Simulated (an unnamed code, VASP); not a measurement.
**Cs2LiYCl6 in VASP and in the unnamed code**

```
Cs Li Y Cl
1.0
     0.00000    5.24593    5.24593
     5.24593    0.00000    5.24593
     5.24593    5.24593    0.00000
Cs Li Y Cl
2 1 1 6
Direct
  0.25000 0.25000 0.25000
  0.75000 0.75000 0.75000
  0.50000 0.50000 0.50000
  0.00000 0.00000 0.00000
  0.74893 0.25107 0.25107
  0.25107 0.74893 0.25107
  0.25107 0.74893 0.74893
  0.74893 0.25107 0.74893
  0.25107 0.25107 0.74893
  0.74893 0.74893 0.25107
```

Alike in both runs: functional r2SCAN; k mesh 4 × 4 × 4; occupations fermi-dirac, width 0.02 eV; no spin polarisation.

The unnamed code relaxed the structure, and its values are those at the end. VASP's run is a single point on that final structure, the one shown.

|  | VASP | unnamed code |
| --- | --- | --- |
| version | VASP 6.6.1 | unnamed code |
| potentials or method | VASP PAW PBE potentials, release 64 (Cs_sv, Li_sv, Y_sv, Cl) | PAW plane waves |
| plane-wave cutoff (eV) | 520 | 500 |
| valence electrons in the cell | 74 | 74 |

The unnamed code gave:

```
gap on the k mesh at the Fermi level (eV) : 5.46
```

Q: What did VASP give for the same quantities?

A: gap on the k mesh at the Fermi level (eV): 5.49.

VASP's potentials were made for PBE, not for r2SCAN.

Spin-orbit coupling is off throughout. Noted on VASP's run: the cutoff is under 1.25 times that of the potentials, so the pressure is a little rough.

Cost of the runs:

|  | VASP | unnamed code |
| --- | --- | --- |
| wall time | not given | 23 s |
| run on | 1 core | 4 threads |
| processor | Intel Xeon 6975P-C (Granite Rapids) | Arm Neoverse V1 |
| launch command | `mpirun -np 1 vasp_std > vasp.out` | `dft run input.yaml --threads 4 --pin off --max-ram 10240MiB --backend cpu --events-out ev --progress --plain --runs-dir out` |

Each run was timed once on a host shared with other jobs, which can slow it. The unnamed code's time covers its whole relaxation, of 4 steps. The unnamed code was a development build.
